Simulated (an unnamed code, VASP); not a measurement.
**One calculation of CaO, two programs**

```
Ca O
1.0
    -1.66763    1.66763    8.51349
     1.66763   -1.66763    8.51349
     1.66763    1.66763   -8.51349
Ca O
2 2
Cartesian
  0.0000 0.0000 11.5715
  0.0000 0.0000 5.4555
  0.0000 0.0000 13.9312
  0.0000 0.0000 3.0957
```

Alike in both runs: task single point; functional PBE; k mesh 11 × 11 × 11; occupations fermi-dirac, width 0.05 eV; no spin polarisation.

```csv
,VASP,unnamed code
version,VASP 6.6.1,unnamed code
potentials or method,"VASP PAW PBE potentials, release 64 (Ca_sv, O)",unnamed-code PAW
plane-wave cutoff (eV),520,420
valence electrons in the cell,32,32
```

The unnamed code gave:

| Quantity | Value |
| --- | --- |
| gap on the k mesh at the Fermi level (eV) | 2.09 |
| least direct gap on the mesh (eV) | 2.09 |
| pressure (GPa) | -0.5 |
| traceless stress, the component that is largest in VASP (GPa) | 0.30 |
| rms of the force components (eV/Å) | 0.022 |

Task: Estimate VASP's values.

Result: gap on the k mesh at the Fermi level (eV): 2.07; least direct gap on the mesh (eV): 2.07; pressure (GPa): -0.2; traceless stress, the component that is largest in VASP (GPa): 0.11; rms of the force components (eV/Å): 0.010.

Atom by atom the forces differ by 0.018 eV/Å (rms over components).

Noted on the unnamed code's run: odd divisions of the mesh miss points on the zone boundary, where band edges often lie, so the gap on the mesh can be too wide.

Run times:

|  | VASP | unnamed code |
| --- | --- | --- |
| wall time | not given | 9.9 s |
| run on | 1 core | 2 threads |
| processor | Intel Xeon 6975P-C (Granite Rapids) | Intel Xeon at 2.5 GHz (Skylake/Cascade Lake) |
| launch command | `mpirun -np 1 vasp_std > vasp.out` | `dft run input.yaml --threads 2 --pin off --max-ram 5120MiB --backend cpu --events-out ev --progress --plain --runs-dir out` |

Each time is that of a single run on a shared host, so it is rough. A time includes anything else that the run computed. The unnamed code was a development build. These times show the scale of the cost.
